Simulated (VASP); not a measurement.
Set up this calculation in VASP 6.6.1, as the native input.

- Task: single point
- Functional: PBEsol
- Potentials or basis: VASP PAW PBE potentials, release 64 (C)
- Cutoff: 600 eV
- k mesh: 10 × 10 × 4
- Occupations: gaussian, width 0.01 eV
- Spin: no spin polarisation
- Dipole correction: no
- Further INCAR settings: ALGO = Normal; EDIFF = 1e-06; NBANDS = 16

The structure of C lies in POSCAR:

```
C
1.0
    2.4342471087      0.0000000000      0.0000000000
   -1.2171235543      2.1081198352      0.0000000000
    0.0000000000      0.0000000000      7.3293922991
C
4
Direct
    0.0000000000      0.0000000000      0.0025000000
    0.0000000000      0.0000000000      0.5025000000
    0.3333333333      0.6666666667      0.0025000000
    0.6666666667      0.3333333333      0.5025000000
```

This cell differs from its parent crystal: in-plane strain -0.01, then relaxed in part.

These files were run (other wordings do the same):

INCAR

```
PREC = Accurate ; ENCUT = 600
EDIFF = 1E-6 ; ISMEAR = 0
SIGMA = 0.01 ; LREAL = False
LASPH = True ; NELM = 120
ALGO = Normal ; ISIF = 2
LWAVE = False ; LCHARG = False
GGA = PS ; NBANDS = 16
GGA_COMPAT = False
```

KPOINTS

```
Automatic mesh
0
Gamma
  10 10 4
```

Potentials or basis: VASP PAW PBE potentials, release 64 (C).

Command:

```bash
$ cat potpaw_PBE.64/C/POTCAR > POTCAR
$ mpirun -np 1 vasp_std > vasp.out
```

It gave:

```yaml
Pressure: 8.3 GPa
```

Caveat: the cell differs from its parent crystal (in-plane strain -0.01, then relaxed in part); the stress differs along the axes, from -0 to 13 GPa; this functional lacks dispersion, which binds layers or chains, so the pressure and a relaxed spacing across them are unreliable; the PAW data sets were made with another functional, which shifts forces and pressure a little.

It took 16 s on 1 thread of Intel(R) Xeon(R) Platinum 8488C (Sapphire Rapids), with other jobs on the host, peak memory 0.16 GiB.
